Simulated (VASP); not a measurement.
Wanted: the native input for a VASP 6.6.1 run.

* Task: single point
* Functional: r2SCAN
* Potentials or basis: VASP PAW PBE potentials, release 64 (C, Si)
* Cutoff: 580 eV
* k mesh: 9 × 9 × 1
* Occupations: gaussian, width 0.02 eV
* Spin: no spin polarisation
* Dipole correction: yes
* Further INCAR settings: ALGO = Normal; EDIFF = 1e-06; NBANDS = 11

SiC, a slab with vacuum:

```
CELL_PARAMETERS angstrom
3.08300 0.00000 0.00000
-1.54150 2.66996 0.00000
0.00000 0.00000 28.00000
ATOMIC_POSITIONS crystal
C 0.33333 0.66667 0.51275
Si 0.66667 0.33333 0.48725
```

One way to write it, as run:

POSCAR

```
SiC
1.0
    3.0830000000      0.0000000000      0.0000000000
   -1.5415000000      2.6699563199      0.0000000000
    0.0000000000      0.0000000000     28.0000000000
C Si
1 1
Direct
    0.3333333333      0.6666666667      0.5127500000
    0.6666666667      0.3333333333      0.4872500000
```

INCAR.step1

```
SYSTEM = SiC
ALGO = Normal ; DIPOL = 0.5 0.5 0.500
EDIFF = 1E-5 ; ENCUT = 580
GGA = PE ; GGA_COMPAT = .False.
IDIPOL = 3 ; ISMEAR = 0
LASPH = .True. ; LCHARG = .False.
LDIPOL = .True. ; LREAL = .False.
LWAVE = .True. ; NBANDS = 11
NELM = 120 ; NELMDL = -8
PREC = Accurate ; SIGMA = 0.02
```

INCAR.step2

```
SYSTEM = SiC
ALGO = Normal ; DIPOL = 0.5 0.5 0.500
EDIFF = 1E-6 ; ENCUT = 580
GGA_COMPAT = .False. ; IDIPOL = 3
ISIF = 2 ; ISMEAR = 0
ISTART = 1 ; LASPH = .True.
LCHARG = .True. ; LDIPOL = .True.
LELF = .True. ; LMIXTAU = .True.
LREAL = .False. ; LVACPOTAV = .True.
LVHAR = .True. ; LWAVE = .False.
METAGGA = R2SCAN ; NBANDS = 11
NELM = 120 ; PREC = Accurate
SIGMA = 0.02
```

KPOINTS

```
k-points
0
Gamma
  9 9 1
  0 0 0
```

Potentials or basis: VASP PAW PBE potentials, release 64 (C, Si).

Command:

```console
$ cat potpaw_PBE.64/C/POTCAR potpaw_PBE.64/Si/POTCAR > POTCAR
$ cp INCAR.step1 INCAR
$ mpirun -np 1 vasp_std > vasp.out
$ cp INCAR.step2 INCAR
$ mpirun -np 1 vasp_std > vasp.out
```

It gave:

* Largest force: 4.930 eV/Å
* Band gap on the k mesh: 0.93 eV (least direct gap 1.30 eV)
* Ionisation potential of the upper face: 6.19 eV

Caveat: the PAW data sets were made with another functional, which shifts forces and pressure a little.

Wall time 94 s on 1 thread of Intel(R) Xeon(R) 6975P-C (Granite Rapids), with other jobs on the host, peak memory 0.41 GiB.
